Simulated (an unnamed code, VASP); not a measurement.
**One calculation of Ge, two programs**

INCAR

```
SYSTEM = Ge
  ALGO = Normal
  EDIFF = 1E-6
  ENCUT = 520
  GGA = CA
  ISIF = 2
  ISMEAR = -1
  LASPH = .TRUE.
  LCHARG = .FALSE.
  LREAL = .FALSE.
  LWAVE = .FALSE.
  NBANDS = 21
  NELM = 100
  PREC = Accurate
  SIGMA = 0.01
```

File KPOINTS:

```
k-points
0
G
  10 10 10
  0 0 0
```

Contents of POSCAR:

```
Ge
1.0
    0.0000000000      2.8147752533      2.8147752533
    2.8147752533      0.0000000000      2.8147752533
    2.8147752533      2.8147752533      0.0000000000
Ge
2
Direct
    0.5000000000      0.5000000000      0.5000000000
    0.7500000000      0.7500000000      0.7500000000
```

Input for the unnamed code:

```yaml
crystal:
  lattice:
    - [0.0, 2.8147752533, 2.8147752533]
    - [2.8147752533, 0.0, 2.8147752533]
    - [2.8147752533, 2.8147752533, 0.0]
  atoms:
    - { symbol: Ge, position: [0.5, 0.5, 0.5] }
    - { symbol: Ge, position: [0.75, 0.75, 0.75] }
hamiltonian:
  xc: lda
  pseudopotentials:
    kind: paw
    paw:
      Ge: "pseudopotentials/Ge.paw"
basis:
  ecutwfc: 420
  fft_grid_basis: typed
kpoints:
  mp_grid: { grid: [10, 10, 10], shift: [0, 0, 0] }
magnetization:
  spin_polarized: false
scf:
  occupations: { method: fermi_dirac, width: 0.01 }
  lower_state_search: "off"
output:
  stress: true
  write_density: true
  write_potential: true
  elf: true
  volumetric_format: npy
```

Alike in both runs: task single point; functional LDA; k mesh 10 × 10 × 10; occupations fermi-dirac, width 0.01 eV; no spin polarisation.

```csv
,VASP,unnamed code
version,VASP 6.6.1,unnamed code
potentials or method,"VASP PAW LDA potentials, release 64 (Ge_d), cutoff 520 eV","plane waves (420 eV) with PAW, scalar-relativistic"
valence electrons in the cell,28,28
```

```tsv
	VASP	unnamed code	unnamed code less VASP
pressure (GPa)	-0.1	-0.3	-0.21
```

LDA's correlation is that of Perdew and Zunger in VASP and of Perdew and Wang (1992) in the unnamed code.

Run times:

|  | unnamed code | VASP |
| --- | --- | --- |
| wall time | 1.6 s | not given |
| run on | 2 threads | 1 core |
| processor | Arm Neoverse V1 | Intel Xeon 8259CL |
| launch command | `dft run input.yaml --threads 2 --pin off --max-ram 5120MiB --backend cpu --events-out ev --progress --plain --runs-dir out` | `mpirun -np 1 vasp_std > vasp.out` |

Each run was timed once on a host shared with other jobs, which can slow it. A time includes anything else that the run computed. The unnamed code was a development build.
